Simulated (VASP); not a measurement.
Set up this calculation in VASP 6.6.1, as the native input.

| Property | Result |
| --- | --- |
| Task | single point |
| Functional | PBEsol |
| Potentials or basis | VASP PAW PBE potentials, release 64 (Zr_sv, H) |
| Cutoff | 500 eV |
| k mesh | 4 × 4 × 4 |
| Occupations | fermi-dirac, width 0.1 eV |
| Spin | no spin polarisation |
| Dipole correction | no |
| Further INCAR settings | ALGO = Normal; EDIFF = 1e-06; NBANDS = 16 |

The structure of ZrH3 lies in POSCAR:

```
ZrH3
1.0
    3.1260380000      0.0000000000      0.0000000000
    0.0000000000      3.1260380000      0.0000000000
    0.0000000000      0.0000000000      3.1260380000
Zr H
1 3
Direct
    0.0000472281      0.0003575628     -0.0002069431
   -0.0024415367      0.4632943545      0.4986812602
    0.4947575865     -0.0164481784      0.5099109818
    0.5034098178      0.5207944265      0.0101360823
```

One way to write it, as run:

INCAR

```
SYSTEM = ZrH3
ALGO     = Normal         ! electronic algorithm
EDIFF    = 1E-6           ! SCF threshold, eV
ENCUT    = 500            ! plane-wave cutoff, eV
GGA      = PS             ! functional
GGA_COMPAT= .False.      
ISIF     = 2              ! what is computed and relaxed
ISMEAR   = -1             ! smearing method
LASPH    = .True.         ! aspherical terms in the spheres
LCHARG   = .True.         ! write CHGCAR
LELF     = .True.         ! ELF
LREAL    = .False.        ! projectors in reciprocal space
LVHAR    = .True.       
LWAVE    = .False.        ! write WAVECAR
NBANDS   = 16             ! bands
NELM     = 120            ! most SCF steps
PREC     = Accurate       ! precision mode
SIGMA    = 0.1            ! smearing width, eV
```

KPOINTS

```
k-points
0
Gamma
  4 4 4
  0 0 0
```

Potentials or basis: VASP PAW PBE potentials, release 64 (Zr_sv, H).

Launch:

```console
$ cat potpaw_PBE.64/Zr_sv/POTCAR potpaw_PBE.64/H/POTCAR > POTCAR
$ mpirun -np 1 vasp_std > vasp.out
```

Results of the run:

```yaml
Pressure: -3.4 GPa
Largest_force: 0.238 eV/Å
```

Caveat: the k points lie up to 0.50 Å⁻¹ apart; the PAW data sets were made with another functional, which shifts forces and pressure a little.

Run time: 22 s on 1 thread of Intel Xeon 8259CL, on a shared host, peak memory 0.14 GiB.
